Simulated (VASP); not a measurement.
CoO:

```
Co O
1.0
     3.19765    0.00000    0.00000
    -1.59882    2.76924    0.00000
     0.00000    0.00000    5.22871
Co O
2 2
Direct
  0.33333 0.66667 0.50336
  0.00000 0.00000 0.00347
  0.33333 0.66667 0.87156
  0.00000 0.00000 0.37161
```

Base run:

- Program: VASP 6.6.1
- Functional: PBE
- Potentials or basis: VASP PAW PBE potentials, release 64 (Co, O)
- Cutoff: 520 eV
- k mesh: 10 × 10 × 5
- Occupations: fermi-dirac, width 0.05 eV
- Spin: collinear spin, ferromagnetic start
- Starting moments: [1.71, 1.24, 0.0, 0.0] μB

Its results: pressure 1.4 GPa; net moment 5.85 μB per cell; site moments Co +2.50; O +0.31 μB; largest force 0.310 eV/Å.

Problem. After a change of settings the same cell gave: pressure -7.5 GPa; net moment 5.79 μB per cell; site moments Co +2.47; O +0.32 μB; largest force 0.264 eV/Å. Which change was it?
A. functional from PBE to PBEsol
B. spin from collinear spin, ferromagnetic start to collinear spin, ferrimagnetic start; moments at the start from [1.71, 1.24, 0.0, 0.0] to [2.0, -1.0, 0.0, 0.0]
C. spin from collinear spin, ferromagnetic start to collinear spin, antiferromagnetic start; moments at the start from [1.71, 1.24, 0.0, 0.0] to [2.0, -2.0, 0.0, 0.0]

Solution. A.

PBEsol binds more tightly than PBE, so the same cell stands under less pressure.

Caveats: the cell stands under tension (at least some runs); the PAW data sets were made with another functional, which shifts forces and pressure a little (at least some runs).

Wall-clock times with 4 atoms in the input: PBEsol single point, 69 s on one MPI rank of Intel Xeon 6975P-C (Granite Rapids); PBE single point (4 runs), 36 to 88 s each on one MPI rank of Intel Xeon Platinum 8488C (Sapphire Rapids). Launch command: `mpirun -np 1 vasp_std > vasp.out`. Each time covers all that its run computed. The hosts were shared, so the times are rough.
